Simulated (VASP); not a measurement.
# As (P6_3/mmc) in VASP: single point with r2SCAN

Aim: the single point of As with r2SCAN.

Program: VASP 6.6.1. These are calculated values, not measurements. Logs are shortened: lines on timing, memory, paths and dates and some standing lists are left out, and cuts for length are marked.

### Step 1. The cell of the first run

Symmetry: P6_3/mmc, No. 194, hexagonal system. The conventional cell has a = 4.587 Å, b = 4.587 Å, c = 5.746 Å, α = 90.00°, β = 90.00°, γ = 120.00°. Within 3.2 Å of As (site symmetry 3m) lie 4 As at 2.45 to 2.68 Å.

### Step 2. Single point, r2SCAN

The input, POSCAR:

```
As
1.0
    4.5869405555      0.0000000000      0.0000000000
   -2.2934702777      3.9724070467      0.0000000000
    0.0000000000      0.0000000000      5.7455563624
As
4
Direct
    0.6666666667      0.3333333333      0.0369952789
    0.3333333333      0.6666666667      0.5369952789
    0.6666666667      0.3333333333      0.4630047211
    0.3333333333      0.6666666667      0.9630047211
```

The input, INCAR.step1:

```
PREC     = Accurate       # precision mode
ENCUT    = 520            # plane-wave cutoff, eV
ISMEAR   = 0              # smearing method
SIGMA    = 0.1            # smearing width, eV
LREAL    = F              # projectors in reciprocal space
LASPH    = T              # aspherical terms in the spheres
NELM     = 100            # most SCF steps
NBANDS   = 18             # bands
GGA      = PE             # functional
ALGO     = Normal         # electronic algorithm
EDIFF    = 1E-4           # SCF threshold, eV
LWAVE    = T              # write WAVECAR
LCHARG   = F              # write CHGCAR
```

The input, INCAR.step2:

```
PREC     = Accurate       # precision mode
ENCUT    = 520            # plane-wave cutoff, eV
EDIFF    = 1E-7           # SCF threshold, eV
ISMEAR   = 0              # smearing method
SIGMA    = 0.1            # smearing width, eV
LREAL    = F              # projectors in reciprocal space
LASPH    = T              # aspherical terms in the spheres
NELM     = 100            # most SCF steps
ALGO     = Normal         # electronic algorithm
ISIF     = 2              # what is computed and relaxed
LWAVE    = F              # write WAVECAR
LCHARG   = F              # write CHGCAR
METAGGA  = R2SCAN         # meta-GGA
LMIXTAU  = T            
NBANDS   = 18             # bands
ISTART   = 1
```

The input, KPOINTS:

```
Automatic mesh
0
Gamma
  12 12 8
```

Potentials or basis: VASP PAW PBE potentials, release 64 (As).

Run with:

```
> cat potpaw_PBE.64/As/POTCAR > POTCAR
> cp INCAR.step1 INCAR
> mpirun -np 1 vasp_std > vasp.out
> cp INCAR.step2 INCAR
> mpirun -np 1 vasp_std > vasp.out
```

OUTCAR:

```text
PREC = Accurate
   ENCUT = 520
   EDIFF = 1E-7
   ISMEAR = 0
   LREAL = F
   LASPH = T
   NELM = 100
   ISIF = 2
   METAGGA = R2SCAN
   ISTART = 1

 ion  position               nearest neighbor table
   1  0.667  0.333  0.037-   3 2.45   4 2.68   4 2.68   4 2.68
   2  0.333  0.667  0.537-   4 2.45   3 2.68   3 2.68   3 2.68
   3  0.667  0.333  0.463-   1 2.45   2 2.68   2 2.68   2 2.68
   4  0.333  0.667  0.963-   2 2.45   1 2.68   1 2.68   1 2.68

  LATTYP: Found a hexagonal cell.
 ALAT       =     4.5869405555
 C/A-ratio  =     1.2525901073

  Lattice vectors:

 A1 = (   4.5869405555,   0.0000000000,   0.0000000000)
 A2 = (  -2.2934702777,   3.9724070467,   0.0000000000)
 A3 = (   0.0000000000,   0.0000000000,   5.7455563624)

Analysis of symmetry for initial positions (statically):
=====================================================================
 Subroutine PRICEL returns:
 Original cell was already a primitive cell.

 Routine SETGRP: Setting up the symmetry group for a
 hexagonal supercell.

 Subroutine GETGRP returns: Found 24 space group operations
 (whereof 12 operations were pure point group operations)
 out of a pool of 24 trial point group operations.

The static configuration has the point symmetry D_3d.
 The point group associated with its full space group is D_6h.

Analysis of symmetry for dynamics (positions and initial velocities):
=====================================================================
 Subroutine PRICEL returns:
 Original cell was already a primitive cell.

 Routine SETGRP: Setting up the symmetry group for a
 hexagonal supercell.

 Subroutine GETGRP returns: Found 24 space group operations
 (whereof 12 operations were pure point group operations)
 out of a pool of 24 trial point group operations.

The dynamic configuration has the point symmetry D_3d.
 The point group associated with its full space group is D_6h.

 Subroutine INISYM returns: Found 24 space group operations
 (whereof 12 operations are pure point group operations),
 and found     1 'primitive' translations

----------------------------------------------------------------------------------------

                                     Primitive cell

  volume of cell :     104.6909

[... 85 lines left out ...]
   ICHARG =      0    charge: 1-file 2-atom 10-const
   ISPIN  =      1    spin polarized calculation?
   LNONCOLLINEAR =      F non collinear calculations
   LSORBIT =      F    spin-orbit coupling
   LASPH  =      T    aspherical Exc in radial PAW
   ENCUT  =  520.0 eV  38.22 Ry    6.18 a.u.   8.53  8.53 10.68*2*pi/ulx,y,z
   NELM   =    100;   NELMIN=  2; NELMDL=  0     # of ELM steps
   EDIFF  = 0.1E-06   stopping-criterion for ELM
   LREAL  =      F    real-space projection
   EDIFFG = 0.1E-05   stopping-criterion for IOM
   NSW    =      0    number of steps for IOM
   IBRION =     -1    ionic relax: 0-MD 1-quasi-New 2-CG
   NFREE  =      0    steps in history (QN), initial steepest desc. (CG)
   ISIF   =      2    stress and relaxation
   ISYM   =      2    0-nonsym 1-usesym 2-fastsym
   POTIM  = 0.5000    time-step for ionic-motion
   TEBEG  =    0.0;   TEEND  =   0.0 temperature during run
   PSTRESS=    0.0 pullay stress
   NELECT =      20.0000    total number of electrons
   NUPDOWN=      -1.0000    fix difference up-down
   EMIN   =  10.00;   EMAX   =-10.00  energy-range for DOS
   EFERMI =   0.00;   METHOD = LEGACY
   ISMEAR =     0;   SIGMA  =   0.10  broadening in eV -4-tet -1-fermi 0-gaus
   EFERMI_NEDOS =   21; number of points for ismear=-14 and -15
   IALGO  =     38    algorithm
   IMIX   =      4    mixing-type and parameters
     AMIX     =   0.40;   BMIX     =  1.00
     AMIX_MAG =   1.60;   BMIX_MAG =  1.00
  volume/ion in A,a.u.               =      26.17       176.62
  Fermi-wavevector in a.u.,A,eV,Ry     =   0.942863  1.781752 12.095448  0.888990
  Thomas-Fermi vector in A             =   2.070514
   LORBIT       =      0    0 simple, 1 ext, 2 COOP (PROOUT), +10 PAW based schemes
   METAGGA = R2SCAN    functional components
   LHFCALC =     F    Hartree Fock is set to
   AEXX    =    0.0000 exact exchange contribution
   IVDW    =     0    specifies the selected vdW correction
   LEPSILON=     F    determine dielectric tensor
   LRPA    =     F    only Hartree local field effects (RPA)
 non-spin polarized calculation
 Gauss-broadening in eV      SIGMA  =   0.10
  energy-cutoff  :      520.00
  volume of cell :      104.69
 maximum number of plane-waves:      2847
 NGX is ok and might be reduce to    36
   NGX = 17   NGY = 17   NGZ = 21

 number of electron      19.9999996 magnetization

 Free energy of the ion-electron system (eV)
  ---------------------------------------------------
  ext. energy  EPLUGINS =         0.00000000
  ---------------------------------------------------
  free energy    TOTEN  =       -57.95378994 eV

  energy without entropy =      -57.94744548  energy(sigma->0) =      -57.95061771

 E-fermi :   3.7114     XC(G=0):  -9.3470

 val. band max:        3.7030036899   @ k =   0.0000   0.0000   0.2500
 cond. band min:       3.7320827764   @ k =   0.0833   0.0000   0.2500
 fundamental gap:      0.0290790865
 Fermi energy:         3.7114191527

 k-point     1 :       0.0000    0.0000    0.0000
  band No.  band energies     occupation
      1     -11.4290      2.00000
      2      -8.4411      2.00000
      3      -6.9208      2.00000
      4      -2.3436      2.00000
      5      -1.6560      2.00000
      6      -0.8649      2.00000
[... 481 lines left out ...]
      5      -2.0934      2.00000
      6      -1.5064      2.00000
[... 10 lines left out ...]
     17       9.4134      0.00000
     18       9.4971      0.00000

 [... further k-points ...]
[... 5 lines left out ...]
  --------------------------------------------------------------------------------------
  -------------------------------------------------------------------------------------
  Total       -0.0051772     -0.0051772      0.1038344     -0.0000000      0.0000000      0.0000000
  in kB       -0.0792320     -0.0792320      1.5890690     -0.0000000      0.0000000      0.0000000
  external PRESSURE =       0.4768683 kB  Pullay stress =       0.0000000 kB

 VOLUME and BASIS-vectors are now :
 -----------------------------------------------------------------------------
  energy-cutoff  :      520.00
  volume of cell :      104.69
      direct lattice vectors                 reciprocal lattice vectors
     4.586940556  0.000000000  0.000000000     0.218010238  0.125868269  0.000000000
    -2.293470278  3.972407047  0.000000000     0.000000000  0.251736539  0.000000000
     0.000000000  0.000000000  5.745556362     0.000000000  0.000000000  0.174047549

 POSITION                                       TOTAL-FORCE (eV/Angst)
 -----------------------------------------------------------------------------------
      2.29347      1.32414      0.21256         0.000000     -0.000000     -0.027575
     -0.00000      2.64827      3.08534        -0.000000      0.000000     -0.027575
      2.29347      1.32414      2.66022         0.000000     -0.000000      0.027575
     -0.00000      2.64827      5.53300         0.000000      0.000000      0.027575
 -----------------------------------------------------------------------------------
    total drift:                               -0.000000     -0.000000     -0.000000

  FREE ENERGIE OF THE ION-ELECTRON SYSTEM (eV)
  ---------------------------------------------------
  free  energy   TOTEN  =       -57.9537899436 eV

  energy  without entropy=      -57.9474454819  energy(sigma->0) =      -57.95061771
```

Run time: 6 min. Hardware: 1 thread of Intel Xeon 6975P-C (Granite Rapids), shared host; peak memory 0.33 GiB.

What came out:

```
Free energy            : -57.9538 eV
Pressure               : 0.0 GPa
Largest force          : 0.028 eV/Å
Band gap on the k mesh : zero (band 10 reaches 4.10 eV, above the bottom of band 11 at 3.30 eV)
```

Forces on the atoms (eV/Å):
```
As   0.000  0.000 -0.028
As   0.000  0.000 -0.028
As   0.000  0.000  0.028
As   0.000  0.000  0.028
```

Stress tensor (GPa, compression positive):
```
-0.01  0.00  0.00
 0.00 -0.01  0.00
 0.00  0.00  0.16
```

Levels at points of the mesh, in eV from the Fermi level:
```tsv
k point	band 8	band 9	band 10	band 11	band 12	band 13
(0.00, 0.00, 0.00)	-2.73	-2.32	-2.32	-0.41	-0.41	2.41
(0.50, 0.00, 0.00)	-3.14	-2.83	-0.67	1.88	1.89	4.40
(0.00, 0.00, 0.50)	-3.70	-2.64	-2.64	0.84	0.84	0.84
(0.50, 0.00, 0.50)	-3.29	-1.69	-1.69	0.89	0.89	3.37
```

Caveat: the PAW data sets were made with another functional, which shifts forces and pressure a little.
